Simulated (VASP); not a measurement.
# Be2CdSe3 (Cmc2_1) in VASP: relaxation of cell and atoms with PBE

Aim: the relaxation of cell and atoms of Be2CdSe3 with PBE.

All numbers are computed with VASP 6.6.1; they aren't measurements. Logs are shortened: lines on timing, memory, paths and dates and some standing lists are left out, and cuts for length are marked.

## Step 1: The cell of the first run

It takes space group Cmc2_1 (No. 36, orthorhombic). Conventional cell: a = 11.676 Å, b = 6.737 Å, c = 6.307 Å, α = 90.00°, β = 90.00°, γ = 90.00°. Be (site symmetry 1) has 4 Se at 2.26 to 2.27 Å within 3.0 Å. Cd (site symmetry m) has 4 Se at 2.65 to 2.66 Å within 3.5 Å. Within 3.0 Å of Se (site symmetry 1) lie 3 Be at 2.26 to 2.27 Å and 1 Cd at 2.65 Å. Se (site symmetry m) has 2 Be at 2.26 Å and 2 Cd at 2.66 Å within 3.0 Å.

## Step 2: Relaxation of cell and atoms, PBE

Contents of INCAR:

```
SYSTEM = Be2CdSe3
ALGO     = Normal         ! electronic algorithm
EDIFF    = 1E-6           ! SCF threshold, eV
EDIFFG   = -0.01          ! ionic threshold
ENCUT    = 600            ! plane-wave cutoff, eV
GGA      = PE             ! functional
IBRION   = 2              ! ionic algorithm
ISIF     = 3              ! what is computed and relaxed
ISMEAR   = 0              ! smearing method
KPAR     = 4            
LASPH    = .True.         ! aspherical terms in the spheres
LCHARG   = .False.        ! write CHGCAR
LREAL    = .False.        ! projectors in reciprocal space
LWAVE    = .False.        ! write WAVECAR
NELM     = 60             ! most SCF steps
NSW      = 100            ! ionic steps
PREC     = Accurate       ! precision mode
SIGMA    = 0.02           ! smearing width, eV
```

Contents of KPOINTS:

```
k-points
0
Gamma
  6 6 4
  0 0 0
```

Contents of POSCAR:

```
Be2CdSe3
1.0
    5.8381954643     -3.3684808076      0.0000000000
    5.8381954643      3.3684808076      0.0000000000
    0.0000000000      0.0000000000      6.3074305212
Be Cd Se
4 2 6
Direct
    0.4877458295      0.1667742935      0.4936995580
    0.1667742935      0.4877458295      0.9936995580
    0.5122541705      0.8332257065      0.9936995580
    0.8332257065      0.5122541705      0.4936995580
    0.8224831961      0.1775168039      0.9960000643
    0.1775168039      0.8224831961      0.4960000643
    0.8354150105      0.5425129874      0.1353298091
    0.4574870126      0.1645849895      0.1353298091
    0.2102183844      0.7897816156      0.0759412015
    0.1645849895      0.4574870126      0.6353298091
    0.5425129874      0.8354150105      0.6353298091
    0.7897816156      0.2102183844      0.5759412015
```

Potentials or basis: VASP PAW PBE potentials, release 64 (Be, Cd, Se).

On the command line:

```
> cat potpaw_PBE.64/Be/POTCAR potpaw_PBE.64/Cd/POTCAR potpaw_PBE.64/Se/POTCAR > POTCAR
> mpirun -np 4 vasp_std > vasp.out
```

OUTCAR:

```text
SYSTEM = Be2CdSe3
   EDIFF = 1E-6
   EDIFFG = -0.01
   ENCUT = 600
   GGA = PE
   IBRION = 2
   ISIF = 3
   ISMEAR = 0
   LASPH = .True.
   LREAL = .False.
   NELM = 60
   NSW = 100
   PREC = Accurate

 ion  position               nearest neighbor table
   1  0.488  0.167  0.494-  12 2.26  11 2.26  10 2.26   8 2.27
   2  0.167  0.488  0.994-   9 2.26   7 2.26   8 2.26  10 2.27
   3  0.512  0.833  0.994-   9 2.26   8 2.26   7 2.26  11 2.27
   4  0.833  0.512  0.494-  12 2.26  10 2.26  11 2.26   7 2.27
   5  0.822  0.178  0.996-   7 2.65   8 2.65  12 2.66   9 2.66
   6  0.178  0.822  0.496-  10 2.65  11 2.65   9 2.66  12 2.66
   7  0.835  0.543  0.135-   2 2.26   3 2.26   4 2.27   5 2.65
   8  0.457  0.165  0.135-   3 2.26   2 2.26   1 2.27   5 2.65
   9  0.210  0.790  0.076-   2 2.26   3 2.26   6 2.66   5 2.66
  10  0.165  0.457  0.635-   4 2.26   1 2.26   2 2.27   6 2.65
  11  0.543  0.835  0.635-   1 2.26   4 2.26   3 2.27   6 2.65
  12  0.790  0.210  0.576-   1 2.26   4 2.26   5 2.66   6 2.66

  LATTYP: Found a base centered orthorhombic cell.
 ALAT       =     6.7369616152
 B/A-ratio  =     1.7331835322
 C/A-ratio  =     0.9362426093

  Lattice vectors:

 A1 = (  -5.8381954643,  -3.3684808076,   0.0000000000)
 A2 = (   5.8381954643,  -3.3684808076,   0.0000000000)
 A3 = (   0.0000000000,   0.0000000000,   6.3074305212)

Analysis of symmetry for initial positions (statically):
=====================================================================
 Subroutine PRICEL returns:
 Original cell was already a primitive cell.

 Routine SETGRP: Setting up the symmetry group for a
 base centered orthorhombic supercell.

 Subroutine GETGRP returns: Found  4 space group operations
 (whereof  2 operations were pure point group operations)
 out of a pool of  8 trial point group operations.

The static configuration has the point symmetry C_1h.
 The point group associated with its full space group is C_2v.

Analysis of symmetry for dynamics (positions and initial velocities):
=====================================================================
 Subroutine PRICEL returns:
 Original cell was already a primitive cell.

 Routine SETGRP: Setting up the symmetry group for a
 base centered orthorhombic supercell.

 Subroutine GETGRP returns: Found  4 space group operations
 (whereof  2 operations were pure point group operations)
 out of a pool of  8 trial point group operations.

The dynamic configuration has the point symmetry C_1h.
 The point group associated with its full space group is C_2v.

 Subroutine INISYM returns: Found  4 space group operations
 (whereof  2 operations are pure point group operations),
 and found     1 'primitive' translations

----------------------------------------------------------------------------------------

                                     Primitive cell

  volume of cell :     248.0820

  direct lattice vectors                    reciprocal lattice vectors
     5.838195464 -3.368480808  0.000000000     0.085642902 -0.148434867  0.000000000
     5.838195464  3.368480808  0.000000000     0.085642902  0.148434867  0.000000000
     0.000000000  0.000000000  6.307430521     0.000000000  0.000000000  0.158543165

  length of vectors
     6.740266258  6.740266258  6.307430521     0.171369823  0.171369823  0.158543165

  position of ions in fractional coordinates (direct lattice)
     0.487745829  0.166774293  0.493699558
     0.166774293  0.487745829  0.993699558
     0.512254171  0.833225707  0.993699558
     0.833225707  0.512254171  0.493699558
     0.822483196  0.177516804  0.996000064
     0.177516804  0.822483196  0.496000064
     0.835415011  0.542512987  0.135329809
     0.457487013  0.164584989  0.135329809
     0.210218384  0.789781616  0.075941202
     0.164584989  0.457487013  0.635329809
     0.542512987  0.835415011  0.635329809
     0.789781616  0.210218384  0.575941202

  ion indices of the primitive-cell ions
   primitive index   ion index
                 1           1
                 2           2
                 3           3
                 4           4
                 5           5
                 6           6
                 7           7
                 8           8
                 9           9
                10          10
                11          11
                12          12

----------------------------------------------------------------------------------------

 KPOINTS: k-points

Automatic generation of k-mesh.
 Grid dimensions read from file:
 generate k-points for:    6    6    4

 Generating k-lattice:

  Cartesian coordinates                     Fractional coordinates (reciprocal lattice)
     0.014273817 -0.024739144  0.000000000     0.166666667  0.000000000  0.000000000
     0.014273817  0.024739144  0.000000000     0.000000000  0.166666667  0.000000000
     0.000000000  0.000000000  0.039635791     0.000000000  0.000000000  0.250000000

  Length of vectors
     0.028561637  0.028561637  0.039635791

  Shift w.r.t. Gamma in fractional coordinates (k-lattice)
     0.000000000  0.000000000  0.000000000

 Subroutine IBZKPT returns following result:
 ===========================================

 Found     39 irreducible k-points:

 Following reciprocal coordinates:
            Coordinates               Weight
  0.000000  0.000000  0.000000      1.000000
  0.166667  0.000000  0.000000      4.000000
  0.333333 -0.000000  0.000000      4.000000
  0.500000  0.000000  0.000000      2.000000
  0.166667  0.166667  0.000000      2.000000
  0.333333  0.166667  0.000000      4.000000
[... 16 lines left out ...]
  0.333333  0.333333  0.250000      4.000000
  0.500000  0.333333  0.250000      8.000000
 [... further k-points ...]
   k-points           NKPTS =     39   k-points in BZ     NKDIM =     39   number of bands    NBANDS=     41
   number of dos      NEDOS =    301   number of ions     NIONS =     12
   total plane-waves  NPLWV = 145800
   dimension x,y,z NGX =    54 NGY =   54 NGZ =   50
   dimension x,y,z NGXF=   108 NGYF=  108 NGZF=  100
   ions per type =               4   2   6
   NGX,Y,Z   is equivalent  to a cutoff of  13.32, 13.32, 13.18 a.u.
   NGXF,Y,Z  is equivalent  to a cutoff of  26.64, 26.64, 26.36 a.u.
 SYSTEM =  Be2CdSe3
   PREC   = accura    normal or accurate (medium, high low for compatibility)
   ISTART =      0    job   : 0-new  1-cont  2-samecut
   ICHARG =      2    charge: 1-file 2-atom 10-const
   ISPIN  =      1    spin polarized calculation?
   LNONCOLLINEAR =      F non collinear calculations
   LSORBIT =      F    spin-orbit coupling
   LASPH  =      T    aspherical Exc in radial PAW
   ENCUT  =  600.0 eV  44.10 Ry    6.64 a.u.  13.46 13.46 12.60*2*pi/ulx,y,z
   NELM   =     60;   NELMIN=  2; NELMDL= -5     # of ELM steps
   EDIFF  = 0.1E-05   stopping-criterion for ELM
   LREAL  =      F    real-space projection
   EDIFFG = -.1E-01   stopping-criterion for IOM
   NSW    =    100    number of steps for IOM
   IBRION =      2    ionic relax: 0-MD 1-quasi-New 2-CG
   NFREE  =      1    steps in history (QN), initial steepest desc. (CG)
   ISIF   =      3    stress and relaxation
   ISYM   =      2    0-nonsym 1-usesym 2-fastsym
   POTIM  = 0.5000    time-step for ionic-motion
   TEBEG  =    0.0;   TEEND  =   0.0 temperature during run
   PSTRESS=    0.0 pullay stress
   NELECT =      68.0000    total number of electrons
   NUPDOWN=      -1.0000    fix difference up-down
   EMIN   =  10.00;   EMAX   =-10.00  energy-range for DOS
   EFERMI =   0.00;   METHOD = LEGACY
   ISMEAR =     0;   SIGMA  =   0.02  broadening in eV -4-tet -1-fermi 0-gaus
   EFERMI_NEDOS =   21; number of points for ismear=-14 and -15
   IALGO  =     38    algorithm
   IMIX   =      4    mixing-type and parameters
     AMIX     =   0.40;   BMIX     =  1.00
     AMIX_MAG =   1.60;   BMIX_MAG =  1.00
  volume/ion in A,a.u.               =      20.67       139.51
  Fermi-wavevector in a.u.,A,eV,Ry     =   1.063439  2.009609 15.386874  1.130903
  Thomas-Fermi vector in A             =   2.198924
   LORBIT       =      0    0 simple, 1 ext, 2 COOP (PROOUT), +10 PAW based schemes
   GGA     = PE    functional components
   LHFCALC =     F    Hartree Fock is set to
   AEXX    =    0.0000 exact exchange contribution
   IVDW    =     0    specifies the selected vdW correction
   LEPSILON=     F    determine dielectric tensor
   LRPA    =     F    only Hartree local field effects (RPA)
 conjugate gradient relaxation of ions
 non-spin polarized calculation
 Gauss-broadening in eV      SIGMA  =   0.02
  energy-cutoff  :      600.00
  volume of cell :      248.08
 maximum number of plane-waves:      8335
 NGX is ok and might be reduce to    54

--------------------------------------- Ionic step        1  -------------------------------------------

 number of electron      67.9999997 magnetization

 Free energy of the ion-electron system (eV)
  ---------------------------------------------------
  ext. energy  EPLUGINS =         0.00000000
  ---------------------------------------------------
  free energy    TOTEN  =       -46.08008219 eV

  energy without entropy =      -46.08008219  energy(sigma->0) =      -46.08008219

------------------------ aborting loop because EDIFF is reached ----------------------------------------

  FORCE on cell =-STRESS in cart. coord.  units (eV):
  Direction    XX          YY          ZZ          XY          YZ          ZX
  --------------------------------------------------------------------------------------
  -------------------------------------------------------------------------------------
  Total        0.0574580      0.2808750      0.8165215      0.0000000      0.0000000      0.0000000
  in kB        0.3710785      1.8139630      5.2733069      0.0000000      0.0000000      0.0000000
  external PRESSURE =       2.4861161 kB  Pullay stress =       0.0000000 kB
[... 307 lines left out ...]
  energy  without entropy=      -46.0891200192  energy(sigma->0) =      -46.08912002

--------------------------------------- Ionic step        8  -------------------------------------------

 number of electron      68.0000001 magnetization

 Free energy of the ion-electron system (eV)
  ---------------------------------------------------
  ext. energy  EPLUGINS =         0.00000000
  ---------------------------------------------------
  free energy    TOTEN  =       -46.08922101 eV

  energy without entropy =      -46.08922101  energy(sigma->0) =      -46.08922101

 E-fermi :   2.3595     XC(G=0):  -9.2529

 val. band max:        2.2261360466   @ k =   0.0000   0.0000   0.0000
 cond. band min:       4.5614832396   @ k =   0.0000   0.0000   0.0000
 fundamental gap:      2.3353471930
 Fermi energy:         2.3595172709

 k-point     1 :       0.0000    0.0000    0.0000
  band No.  band energies     occupation
      1     -10.9843      2.00000
      2     -10.0571      2.00000
      3      -9.7798      2.00000
      4      -9.7682      2.00000
      5      -9.7389      2.00000
      6      -9.7257      2.00000
[... 1045 lines left out ...]
     40       6.9654      0.00000
     41       7.5091      0.00000

 [... further k-points ...]

------------------------ aborting loop because EDIFF is reached ----------------------------------------

  FORCE on cell =-STRESS in cart. coord.  units (eV):
  Direction    XX          YY          ZZ          XY          YZ          ZX
  --------------------------------------------------------------------------------------
  -------------------------------------------------------------------------------------
  Total        0.0004624     -0.0056259      0.0050473      0.0000000      0.0000000      0.0000000
  in kB        0.0029791     -0.0362418      0.0325142      0.0000000      0.0000000      0.0000000
  external PRESSURE =      -0.0002495 kB  Pullay stress =       0.0000000 kB
[... 27 lines left out ...]
  FREE ENERGIE OF THE ION-ELECTRON SYSTEM (eV)
  ---------------------------------------------------
  free  energy   TOTEN  =       -46.0892210084 eV

  energy  without entropy=      -46.0892210084  energy(sigma->0) =      -46.08922101

 reached required accuracy - stopping structural energy minimisation
```

Run time: 26 min. Hardware: 4 MPI ranks of Oxide Virtual Turin-like, shared host; peak memory 0.68 GiB.

Results:

```yaml
Free_energy: -46.0892 eV
Relaxed_volume: 20.73 Å³/atom
Relaxed_cell: a = 6.730 Å, b = 6.730 Å, c = 6.333 Å, α = 90.00°, β = 90.00°, γ = 60.12°
Space_group_after_relaxing_to_0.1_Å: Cmc2_1 (No. 36)
Energy_gained_by_relaxing: 0.8 meV/atom
Ionic_steps: 8
Pressure_after_relaxing: 0.0 GPa
Largest_force_after_relaxing: 0.009 eV/Å
Band_gap_on_the_k_mesh: 2.34 eV
```

Forces on the atoms (eV/Å):
```
Be   0.001  0.006  0.002
Be   0.001 -0.006  0.002
Be  -0.001 -0.006  0.002
Be  -0.001  0.006  0.002
Cd   0.000 -0.002  0.008
Cd   0.000  0.002  0.008
Se   0.000 -0.006 -0.007
Se   0.000 -0.006 -0.007
Se   0.000 -0.004  0.001
Se   0.000  0.006 -0.007
Se   0.000  0.006 -0.007
Se   0.000  0.004  0.001
```

The path:
```tsv
step	energy change (eV)	largest force (eV/Å)	pressure (GPa)	volume (Å³)
1	0.0000	0.1356	0.25	248.08
2	-0.0055	0.0810	-0.08	249.23
3	-0.0063	0.0537	-0.27	249.88
4	-0.0085	0.0322	-0.06	249.00
5	-0.0087	0.0312	0.03	248.65
6	-0.0090	0.0172	0.00	248.73
7	-0.0090	0.0184	-0.01	248.77
8	-0.0091	0.0090	0.00	248.71
```

Final structure:
```cif
data_structure
_symmetry_space_group_name_H-M 'P 1'
_symmetry_Int_Tables_number 1
_cell_length_a 6.7302
_cell_length_b 6.7302
_cell_length_c 6.3325
_cell_angle_alpha 90.000
_cell_angle_beta 90.000
_cell_angle_gamma 60.121
_cell_volume 248.71
loop_
_atom_site_label
_atom_site_type_symbol
_atom_site_fract_x
_atom_site_fract_y
_atom_site_fract_z
_atom_site_occupancy
Be1 Be 0.48646 0.16796 0.49320 1
Be2 Be 0.16796 0.48646 0.99320 1
Be3 Be 0.51354 0.83204 0.99320 1
Be4 Be 0.83204 0.51354 0.49320 1
Cd1 Cd 0.82228 0.17772 0.99570 1
Cd2 Cd 0.17772 0.82228 0.49570 1
Se1 Se 0.83585 0.54512 0.13571 1
Se2 Se 0.45488 0.16415 0.13571 1
Se3 Se 0.21252 0.78748 0.07647 1
Se4 Se 0.16415 0.45488 0.63571 1
Se5 Se 0.54512 0.83585 0.63571 1
Se6 Se 0.78748 0.21252 0.57647 1
```

Levels at points of the mesh, in eV from the valence-band top:
```csv
k point,band 31,band 32,band 33,band 34,band 35,band 36,band 37,band 38
"(0.00, 0.00, 0.00)",-0.83,-0.13,-0.01,0.00,2.34,2.78,3.85,3.88
"(0.50, 0.00, 0.00)",-0.97,-0.91,-0.74,-0.50,2.83,3.34,4.61,4.70
"(0.50, 0.50, 0.00)",-1.05,-0.79,-0.67,-0.41,2.74,3.36,4.40,4.53
"(0.00, 0.00, 0.50)",-0.49,-0.49,-0.44,-0.44,3.23,3.23,4.09,4.09
"(0.50, 0.00, 0.50)",-1.06,-1.06,-0.74,-0.74,3.14,3.14,4.34,4.34
"(0.50, 0.50, 0.50)",-1.02,-1.02,-0.92,-0.92,3.27,3.27,4.40,4.40
```

A k mesh can miss the band edges.
